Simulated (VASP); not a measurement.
# CrTeSe in VASP: notebook, part 2 of 2

VASP 6.6.1. Earlier steps stand in the parts before.

### 3 Single point, PBE

INCAR

```
SYSTEM = CrTeSe
PREC = Accurate
ENCUT = 520
EDIFF = 1E-7
ISMEAR = -1
SIGMA = 0.02
LREAL = .FALSE.
LASPH = .TRUE.
NELM = 80
ALGO = Normal
ISIF = 2
LWAVE = .FALSE.
LCHARG = .FALSE.
LDIPOL = .TRUE.
IDIPOL = 3
DIPOL = 0.5 0.5 0.293
GGA = PE
NBANDS = 19
```

KPOINTS

```
Automatic mesh
0
G
  12 12 1
  0 0 0
```

POSCAR

```
CrTeSe
1.0
    3.3515375531      0.0000000000      0.0000000000
   -1.6757687765      2.9025166627      0.0000000000
    0.0000000000      0.0000000000     30.7528300408
Cr Se Te
1 1 1
Direct
    0.3333333333      0.6666666667      0.2954920676
    0.6666666667      0.3333333333      0.3438641267
    0.6666666667      0.3333333333      0.2386117834
```

Potentials or basis: VASP PAW PBE potentials, release 64 (Cr_pv, Se, Te).

Run with:

```
cat potpaw_PBE.64/Cr_pv/POTCAR potpaw_PBE.64/Se/POTCAR potpaw_PBE.64/Te/POTCAR > POTCAR
mpirun -np 1 vasp_std > vasp.out
```

OUTCAR:

```text
SYSTEM = CrTeSe
   PREC = Accurate
   ENCUT = 520
   EDIFF = 1E-7
   ISMEAR = -1
   LREAL = .FALSE.
   LASPH = .TRUE.
   NELM = 80
   ISIF = 2
   GGA = PE

 ion  position               nearest neighbor table
   1  0.333  0.667  0.295-   2 2.44   2 2.44   2 2.44   3 2.61   3 2.61   3 2.61
   2  0.667  0.333  0.344-   1 2.44   1 2.44   1 2.44   3 3.24
   3  0.667  0.333  0.239-   1 2.61   1 2.61   1 2.61   2 3.24

  LATTYP: Found a hexagonal cell.
 ALAT       =     3.3515375531
 C/A-ratio  =     9.1757378676

  Lattice vectors:

 A1 = (   3.3515375531,   0.0000000000,   0.0000000000)
 A2 = (  -1.6757687765,   2.9025166627,   0.0000000000)
 A3 = (   0.0000000000,   0.0000000000,  30.7528300408)

Analysis of symmetry for initial positions (statically):
=====================================================================
 Subroutine PRICEL returns:
 Original cell was already a primitive cell.

 Routine SETGRP: Setting up the symmetry group for a
 hexagonal supercell.

 Subroutine GETGRP returns: Found  6 space group operations
 (whereof  6 operations were pure point group operations)
 out of a pool of 24 trial point group operations.

The static configuration has the point symmetry C_3v.

Analysis of symmetry for dynamics (positions and initial velocities):
=====================================================================
 Subroutine PRICEL returns:
 Original cell was already a primitive cell.

 Routine SETGRP: Setting up the symmetry group for a
 hexagonal supercell.

 Subroutine GETGRP returns: Found  6 space group operations
 (whereof  6 operations were pure point group operations)
 out of a pool of 24 trial point group operations.

The dynamic configuration has the point symmetry C_3v.

 Subroutine INISYM returns: Found  6 space group operations
 (whereof  6 operations are pure point group operations),
 and found     1 'primitive' translations

[... 111 lines left out ...]
  volume/ion in A,a.u.               =      99.72       672.94
  Fermi-wavevector in a.u.,A,eV,Ry     =   0.706064  1.334267  6.782859  0.498526
  Thomas-Fermi vector in A             =   1.791744
   LORBIT       =      0    0 simple, 1 ext, 2 COOP (PROOUT), +10 PAW based schemes
   GGA     = PE    functional components
   LHFCALC =     F    Hartree Fock is set to
   AEXX    =    0.0000 exact exchange contribution
   IVDW    =     0    specifies the selected vdW correction
   LEPSILON=     F    determine dielectric tensor
   LRPA    =     F    only Hartree local field effects (RPA)
 non-spin polarized calculation
  energy-cutoff  :      520.00
  volume of cell :      299.16
 maximum number of plane-waves:      8107
 NGX is ok and might be reduce to    28
   NGX = 13   NGY = 13   NGZ =115

 number of electron      23.9999996 magnetization

 dipolmoment           0.000000      0.000000      0.042067 electrons x Angstroem

 Free energy of the ion-electron system (eV)
  ---------------------------------------------------
  ext. energy  EPLUGINS =         0.00000000
  ---------------------------------------------------
  free energy    TOTEN  =       -16.92162696 eV

  energy without entropy =      -16.92162693  energy(sigma->0) =      -16.92162695

 E-fermi :  -2.2588     XC(G=0):  -2.5903

 val. band max:       -2.5456330113   @ k =   0.0000   0.0000   0.0000
 cond. band min:      -1.9897889780   @ k =   0.3333   0.3333   0.0000
 fundamental gap:      0.5558440333
 Fermi energy:        -2.2588166336

 k-point     1 :       0.0000    0.0000    0.0000
  band No.  band energies     occupation
      1     -45.4195      2.00000
      2     -45.3920      2.00000
      3     -45.3920      2.00000
      4     -16.5382      2.00000
      5     -15.2666      2.00000
      6      -7.8238      2.00000
[... 395 lines left out ...]
      6      -7.2590      2.00000
[... 11 lines left out ...]
     18       2.7691      0.00000
     19       5.1274      0.00000

------------------------ aborting loop because EDIFF is reached ----------------------------------------

 vacuum level on the upper side and lower side of the slab       (xc-potential included)         0.378        -0.391

  FORCE on cell =-STRESS in cart. coord.  units (eV):
  Direction    XX          YY          ZZ          XY          YZ          ZX
  --------------------------------------------------------------------------------------
  -------------------------------------------------------------------------------------
  Total        0.2622628      0.2622628      0.8936749      0.0000000     -0.0000000     -0.0000000
  in kB        1.4045701      1.4045701      4.7861495      0.0000000     -0.0000000     -0.0000000
  external PRESSURE =       2.5317632 kB  Pullay stress =       0.0000000 kB

 VOLUME and BASIS-vectors are now :
 -----------------------------------------------------------------------------
  energy-cutoff  :      520.00
  volume of cell :      299.16
      direct lattice vectors                 reciprocal lattice vectors
     3.351537553  0.000000000  0.000000000     0.298370519  0.172264300  0.000000000
    -1.675768777  2.902516663  0.000000000     0.000000000  0.344528599  0.000000000
     0.000000000  0.000000000 30.752830041     0.000000000  0.000000000  0.032517333

 POSITION                                       TOTAL-FORCE (eV/Angst)
 -----------------------------------------------------------------------------------
     -0.00000      1.93501      9.08722        -0.000000      0.000000     -0.007023
      1.67577      0.96751     10.57480         0.000000     -0.000000      0.282398
      1.67577      0.96751      7.33799         0.000000     -0.000000     -0.275375
 -----------------------------------------------------------------------------------
    total drift:                                0.000000     -0.000000     -0.000805

  FREE ENERGIE OF THE ION-ELECTRON SYSTEM (eV)
  ---------------------------------------------------
  free  energy   TOTEN  =       -16.9216269602 eV

  energy  without entropy=      -16.9216269350  energy(sigma->0) =      -16.92162695

 vacuum level on the upper side and lower side of the slab         2.882         2.100
```

OSZICAR:

```text
N       E                     dE             d eps       ncg     rms          rms(c)
DAV:   1     0.145107226491E+03    0.14511E+03   -0.10609E+04   906   0.924E+02
DAV:   2    -0.631812349439E+01   -0.15143E+03   -0.14807E+03   921   0.221E+02
DAV:   3    -0.187345318645E+02   -0.12416E+02   -0.12240E+02   940   0.593E+01
[... 19 lines left out ...]
DAV:  23    -0.169216243292E+02   -0.17686E-05   -0.31675E-08   669   0.102E-03    0.286E-04
DAV:  24    -0.169216256477E+02   -0.13185E-05   -0.19881E-08   646   0.496E-04    0.207E-04
DAV:  25    -0.169216265567E+02   -0.90898E-06   -0.97503E-09   619   0.319E-04    0.196E-04
DAV:  26    -0.169216268716E+02   -0.31497E-06   -0.33195E-09   563   0.208E-04    0.106E-04
DAV:  27    -0.169216269602E+02   -0.88572E-07    0.37097E-10   493   0.102E-04
   1 F= -.16921627E+02 E0= -.16921627E+02  d E =-.252525E-07
```

stdout:

```text
POSCAR found type information on POSCAR CrSeTe
 POSCAR found :  3 types and       3 ions
 scaLAPACK will be used
 LDA part: xc-table for (Slater+PW92), standard interpolation
 POSCAR, INCAR and KPOINTS ok, starting setup
 FFT: planning ... GRIDC
 FFT: planning ... GRID_SOFT
 FFT: planning ... GRID
 WAVECAR not read
 entering main loop
```

Run time: 4.5 min. Hardware: 1 thread of Oxide Virtual Turin-like, shared host; peak memory 0.48 GiB.

What came out:

```
Free energy            : -16.9216 eV
Largest force          : 0.282 eV/Å
Band gap on the k mesh : 0.56 eV (least direct gap 0.64 eV)
```

Forces in eV/Å, atoms in the order of the input:
```
Cr   0.000  0.000 -0.007
Se   0.000  0.000  0.282
Te   0.000  0.000 -0.275
```

Levels at points of the mesh, in eV from the valence-band top:
```
           k point  band 10  band 11  band 12  band 13  band 14  band 15
(0.00, 0.00, 0.00)    -0.71    -0.71     0.00     2.61     2.61     3.54
(0.50, 0.00, 0.00)    -1.43    -0.62    -0.61     0.82     0.98     2.63
```

Caveat: semilocal functionals underestimate gaps, and a narrow one can read as zero; spin-orbit coupling is left out, which moves the levels of the heavy elements.

### 4 Single point, LDA

INCAR

```
ALGO = Normal
DIPOL = 0.5 0.5 0.293
EDIFF = 1E-6
ENCUT = 520
IDIPOL = 3
ISIF = 2
ISMEAR = 0
LASPH = T
LCHARG = F
LDIPOL = T
LREAL = F
LWAVE = F
NBANDS = 19
NELM = 80
PREC = Accurate
SIGMA = 0.01
```

KPOINTS

```
k-points
0
Gamma
  12 12 1
```

POSCAR is that of step 3.

Potentials or basis: VASP PAW LDA potentials, release 64 (Cr_pv, Se, Te).

Run with:

```
cat potpaw_LDA.64/Cr_pv/POTCAR potpaw_LDA.64/Se/POTCAR potpaw_LDA.64/Te/POTCAR > POTCAR
mpirun -np 1 vasp_std > vasp.out
```

OUTCAR:

```text
EDIFF = 1E-6
   ENCUT = 520
   ISIF = 2
   ISMEAR = 0
   LASPH = T
   LREAL = F
   NELM = 80
   PREC = Accurate

 ion  position               nearest neighbor table
   1  0.333  0.667  0.295-   2 2.44   2 2.44   2 2.44   3 2.61   3 2.61   3 2.61
   2  0.667  0.333  0.344-   1 2.44   1 2.44   1 2.44   3 3.24
   3  0.667  0.333  0.239-   1 2.61   1 2.61   1 2.61   2 3.24

  LATTYP: Found a hexagonal cell.
 ALAT       =     3.3515375531
 C/A-ratio  =     9.1757378676

  Lattice vectors:

 A1 = (   3.3515375531,   0.0000000000,   0.0000000000)
 A2 = (  -1.6757687765,   2.9025166627,   0.0000000000)
 A3 = (   0.0000000000,   0.0000000000,  30.7528300408)

Analysis of symmetry for initial positions (statically):
=====================================================================
 Subroutine PRICEL returns:
 Original cell was already a primitive cell.

 Routine SETGRP: Setting up the symmetry group for a
 hexagonal supercell.

 Subroutine GETGRP returns: Found  6 space group operations
 (whereof  6 operations were pure point group operations)
[... 164 lines left out ...]

 val. band max:       -2.7905174804   @ k =   0.0000   0.0000   0.0000
 cond. band min:      -2.2463175711   @ k =   0.3333   0.3333   0.0000
 fundamental gap:      0.5441999093
 Fermi energy:        -2.6575028110

 k-point     1 :       0.0000    0.0000    0.0000
  band No.  band energies     occupation
      1     -45.2731      2.00000
      2     -45.2336      2.00000
      3     -45.2336      2.00000
      4     -16.7641      2.00000
      5     -15.5041      2.00000
      6      -8.0333      2.00000
[... 395 lines left out ...]
      6      -7.4686      2.00000
[... 11 lines left out ...]
     18       2.4821      0.00000
     19       3.0941      0.00000

------------------------ aborting loop because EDIFF is reached ----------------------------------------

 vacuum level on the upper side and lower side of the slab       (xc-potential included)         0.371        -0.385

  FORCE on cell =-STRESS in cart. coord.  units (eV):
  Direction    XX          YY          ZZ          XY          YZ          ZX
  --------------------------------------------------------------------------------------
  -------------------------------------------------------------------------------------
  Total       -2.3102411     -2.3102411     -1.1919987     -0.0000000     -0.0000000     -0.0000000
  in kB      -12.3726857    -12.3726857     -6.3838467     -0.0000000     -0.0000000     -0.0000000
  external PRESSURE =     -10.3764060 kB  Pullay stress =       0.0000000 kB

 VOLUME and BASIS-vectors are now :
 -----------------------------------------------------------------------------
  energy-cutoff  :      520.00
  volume of cell :      299.16
      direct lattice vectors                 reciprocal lattice vectors
     3.351537553  0.000000000  0.000000000     0.298370519  0.172264300  0.000000000
    -1.675768777  2.902516663  0.000000000     0.000000000  0.344528599  0.000000000
     0.000000000  0.000000000 30.752830041     0.000000000  0.000000000  0.032517333

 POSITION                                       TOTAL-FORCE (eV/Angst)
 -----------------------------------------------------------------------------------
     -0.00000      1.93501      9.08722        -0.000000     -0.000000      0.003727
      1.67577      0.96751     10.57480         0.000000      0.000000     -0.367915
      1.67577      0.96751      7.33799        -0.000000      0.000000      0.364188
 -----------------------------------------------------------------------------------
    total drift:                               -0.000000      0.000000     -0.000651

  FREE ENERGIE OF THE ION-ELECTRON SYSTEM (eV)
  ---------------------------------------------------
  free  energy   TOTEN  =       -19.2594517192 eV

  energy  without entropy=      -19.2594517192  energy(sigma->0) =      -19.25945172

 vacuum level on the upper side and lower side of the slab         2.916         2.146
```

Run time: 6.3 min. Hardware: 1 thread of Oxide Virtual Turin-like, shared host; peak memory 0.39 GiB.

What came out:

```yaml
Free_energy: -19.2595 eV
Largest_force: 0.368 eV/Å
Band_gap_on_the_k_mesh: 0.54 eV (least direct gap 0.64 eV)
```

Forces on the atoms (eV/Å):
```
Cr   0.000  0.000  0.004
Se   0.000  0.000 -0.368
Te   0.000  0.000  0.364
```

Caveat: semilocal functionals underestimate gaps, and a narrow one can read as zero; spin-orbit coupling is left out, which moves the levels of the heavy elements. Spin polarisation is off, so any magnetic state and its effect on volume and gap are missing.

### 5 Overview

| level | potentials or basis | cell | smearing | gap on the mesh (eV) | largest force (eV/Å) |
| --- | --- | --- | --- | --- | --- |
| PBE | VASP PAW PBE potentials, release 64 (Cr_pv, Se, Te) | a = 3.351, b = 3.351, c = 30.753 Å, angles 90.0, 90.0, 120.0°, 3 atoms, atomic positions A | fermi-dirac 0.02 eV | 0.62 | 0.01 |
| PBE | VASP PAW PBE potentials, release 64 (Cr_pv, Se, Te) | a = 3.352, b = 3.352, c = 30.753 Å, angles 90.0, 90.0, 120.0°, 3 atoms, atomic positions B | fermi-dirac 0.02 eV | 0.56 | 0.28 |
| LDA | VASP PAW LDA potentials, release 64 (Cr_pv, Se, Te) | a = 3.352, b = 3.352, c = 30.753 Å, angles 90.0, 90.0, 120.0°, 3 atoms, atomic positions B | gaussian 0.01 eV | 0.54 | 0.37 |

Alike in all rows: task single point; no spin polarisation; k mesh 12 × 12 × 1; cutoff (eV) 520.

Caveats: semilocal functionals underestimate gaps, and a narrow one can read as zero; spin-orbit coupling is left out, which moves the levels of the heavy elements.

Absolute energies hang on the potentials; compare differences alone.
